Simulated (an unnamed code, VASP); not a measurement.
# CuCl: VASP beside the unnamed code

File INCAR:

```
SYSTEM = CuCl
ALGO = Normal
EDIFF = 1E-8
ENCUT = 520
GGA = PE
GGA_COMPAT = .FALSE.
ISIF = 2
ISMEAR = -1
LASPH = .TRUE.
LCHARG = .FALSE.
LEFG = .TRUE.
LREAL = .FALSE.
LWAVE = .FALSE.
NBANDS = 16
NELM = 120
PREC = Accurate
SIGMA = 0.05
```

KPOINTS

```
k-points
0
G
  13 13 13
  0 0 0
```

Contents of POSCAR:

```
CuCl
1.0
    0.0000000000      2.7101000000      2.7101000000
    2.7101000000      0.0000000000      2.7101000000
    2.7101000000      2.7101000000      0.0000000000
Cu Cl
1 1
Direct
    0.0000000000      0.0000000000      0.0000000000
    0.7500000000      0.7500000000      0.7500000000
```

Input for the unnamed code:

```yaml
crystal:
  lattice:
    - [0.0, 2.7101, 2.7101]
    - [2.7101, 0.0, 2.7101]
    - [2.7101, 2.7101, 0.0]
  atoms:
    - { symbol: Cu, position: [0.0, 0.0, 0.0] }
    - { symbol: Cl, position: [0.75, 0.75, 0.75] }
kpoints:
  mp_grid: { grid: [13, 13, 13] }
  band_path:
    path:
      - [0.0, 0.0, 0.0]
      - [-0.5, -0.5, 0.0]
      - [-0.375, -0.375, 0.25]
      - [-0.375, 0.0, 0.375]
      - [0.0, 0.0, 0.0]
      - [0.0, 0.0, 0.5]
      - [-0.5, -0.25, 0.25]
      - [-0.5, -0.5, 0.0]
    npoints: 8
scf:
  occupations: { method: fermi_dirac, width: 0.05 }
hamiltonian:
  xc: pbe
  pseudopotentials: { kind: all_electron, datasets: crystal }
output:
  forces: true
  stress: true
  eigenvalues: true
  efg: { contact_densities: true }
```

Alike in both runs: task electric field gradients; functional PBE; k mesh 13 × 13 × 13; occupations fermi-dirac, width 0.05 eV; no spin polarisation.

|  | VASP | unnamed code |
| --- | --- | --- |
| version | VASP 6.6.1 | unnamed code |
| potentials or method | VASP PAW PBE potentials, release 64 (Cu, Cl), cutoff 520 eV | all-electron PAW with datasets made for the crystal, scalar-relativistic |

VASP gave:

```
pressure (GPa) : 0.2
```

**Question.** Which values does the unnamed code return?

**Answer.** Pressure (GPa): 0.1.

The unnamed code ran all-electron here, and VASP with PAW potentials.
